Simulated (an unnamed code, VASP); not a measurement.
**Two plane-wave programs on MgSi3N2**

INCAR

```
ALGO = Normal
EDIFF = 1E-6
EDIFFG = -0.01
ENCUT = 600
GGA = PE
IBRION = 2
ISIF = 3
ISMEAR = 0
LASPH = True
LCHARG = False
LREAL = False
LWAVE = False
NELM = 80
NSW = 100
PREC = Accurate
SIGMA = 0.1
```

The input KPOINTS:

```
k-points
0
Gamma
  12 12 8
```

The input POSCAR:

```
MgSi3N2
1.0
    5.1185694790      0.0000000000      0.0000000000
   -2.5592847395      4.4328111999      0.0000000000
    0.0000000000      0.0000000000      5.0746976737
Mg Si N
1 3 2
Direct
    0.6666666667      0.3333333333      0.0000000000
    0.6666666667      0.3333333333      0.5000000000
    0.0000000000      0.0000000000      0.0000000000
    0.0000000000      0.0000000000      0.5000000000
    0.3333333333      0.6666666667      0.1106975295
    0.3333333333      0.6666666667      0.8893024705
```

Input for the unnamed code:

```yaml
crystal:
  lattice:
    - [5.118569479, 0.0, 0.0]
    - [-2.5592847395, 4.4328111999, 0.0]
    - [0.0, 0.0, 5.0746976737]
  atoms:
    - { symbol: Mg, position: [0.6666666667, 0.3333333333, 0.0] }
    - { symbol: Si, position: [0.6666666667, 0.3333333333, 0.5] }
    - { symbol: Si, position: [0.0, 0.0, 0.0] }
    - { symbol: Si, position: [0.0, 0.0, 0.5] }
    - { symbol: "N", position: [0.3333333333, 0.6666666667, 0.1106975295] }
    - { symbol: "N", position: [0.3333333333, 0.6666666667, 0.8893024705] }
basis:
  ecutwfc: 420
kpoints:
  mp_grid: { grid: [12, 12, 8] }
hamiltonian:
  xc: pbe
scf:
  occupations: { method: gaussian, width: 0.1 }
output:
  forces: true
  stress: true
  eigenvalues: true
relax:
  adjacent_minimum: "off"
  f_tol: 0.01
  max_steps: 80
  cell: { stress_tol: 0.05 }
```

Change from the starting cell: species swapped into the La2CuSi3 type (P-6m2, No. 187).

Alike in both runs: task relaxation of cell and atoms; functional PBE; k mesh 12 × 12 × 8; occupations gaussian, width 0.1 eV; no spin polarisation.

|  | VASP | unnamed code |
| --- | --- | --- |
| version | VASP 6.6.1 | unnamed code |
| potentials or method | VASP PAW PBE potentials, release 64 (Mg, Si, N) | scalar-relativistic, plane waves, PAW |
| plane-wave cutoff (eV) | 600 | 420 |
| valence electrons in the cell | 24 | 32 |

|  | VASP | unnamed code | unnamed code less VASP |
| --- | --- | --- | --- |
| gap on the k mesh at the Fermi level, each at its own relaxed structure (eV) | none | none | - |
| relaxed volume (Å³/atom) | 19.44 | 19.55 | +0.102 |
| relaxed length of the cell vector where the two differ most in proportion (Å) | 5.198 | 5.210 | +0.0122 |

A gap of «none» marks a metal or a gap that the smearing closes. VASP's potentials hold 24 valence electrons a cell and the unnamed code's 32, so a difference there can come from the potentials and not from the codes.

Noted on VASP's run: the standard files for N, O and F lose accuracy on very short bonds.

Run times:

|  | unnamed code | VASP |
| --- | --- | --- |
| wall time | 239 s | not given |
| run on | 1 thread | 1 core |
| processor | AMD EPYC (Zen 3) | Intel Xeon Platinum 8488C (Sapphire Rapids) |
| launch command | `dft run input.yaml --threads 1 --pin off --max-ram 2560MiB --backend cpu --events-out ev --progress --plain --runs-dir out` | `mpirun -np 1 vasp_std > vasp.out` |

Each time is that of a single run on a shared host, so it is rough. The unnamed code's time covers its whole relaxation, of 7 steps. The unnamed code was a development build.
